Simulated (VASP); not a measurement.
Write the native input for VASP 6.6.1 that does the following.

```
Task                   : single point
Functional             : PBE
Potentials or basis    : VASP PAW PBE potentials, release 64 (Cd, Hg, O)
Cutoff                 : 600 eV
k mesh                 : 12 × 12 × 4
Occupations            : fermi-dirac, width 0.15 eV
Spin                   : no spin polarisation
Dipole correction      : no
Further INCAR settings : ALGO = Normal; EDIFF = 1e-06; NBANDS = 46
```

The structure of Cd3HgO4 lies in POSCAR:

```
Cd3HgO4
1.0
    3.3913979023      0.0000000000      0.0000000000
    0.0000000000      3.3913979023      0.0000000000
    0.0000000000      0.0000000000      9.6794539216
Cd Hg O
3 1 4
Direct
    0.0000000000      0.0000000000      0.7466334766
    0.0000000000      0.0000000000      0.2533665234
    0.5000000000      0.5000000000      0.5000000000
    0.5000000000      0.5000000000      0.0000000000
    0.0000000000      0.0000000000      0.0000000000
    0.5000000000      0.5000000000      0.2567702837
    0.0000000000      0.0000000000      0.5000000000
    0.5000000000      0.5000000000      0.7432297163
```

One way to write it, as run:

INCAR

```
ALGO = Normal
EDIFF = 1E-6
ENCUT = 600
GGA = PE
GGA_COMPAT = F
ISIF = 2
ISMEAR = -1
LASPH = T
LCHARG = F
LREAL = F
LWAVE = F
NBANDS = 46
NELM = 120
PREC = Accurate
SIGMA = 0.15
```

KPOINTS

```
k-points
0
Gamma
  12 12 4
```

Potentials or basis: VASP PAW PBE potentials, release 64 (Cd, Hg, O).

Launch:

```bash
$ cat potpaw_PBE.64/Cd/POTCAR potpaw_PBE.64/Hg/POTCAR potpaw_PBE.64/O/POTCAR > POTCAR
$ mpirun -np 1 vasp_std > vasp.out
```

It gave:

```
Pressure               : 0.9 GPa
Largest force          : 0.015 eV/Å
Band gap on the k mesh : zero (bands 36 and 37 overlap by 1.46 eV)
```

Caveat: spin-orbit coupling is left out, which moves the levels of the heavy elements.

It took 11 min on 1 thread of Oxide Virtual Turin-like Processor, with other jobs on the host, peak memory 0.52 GiB.
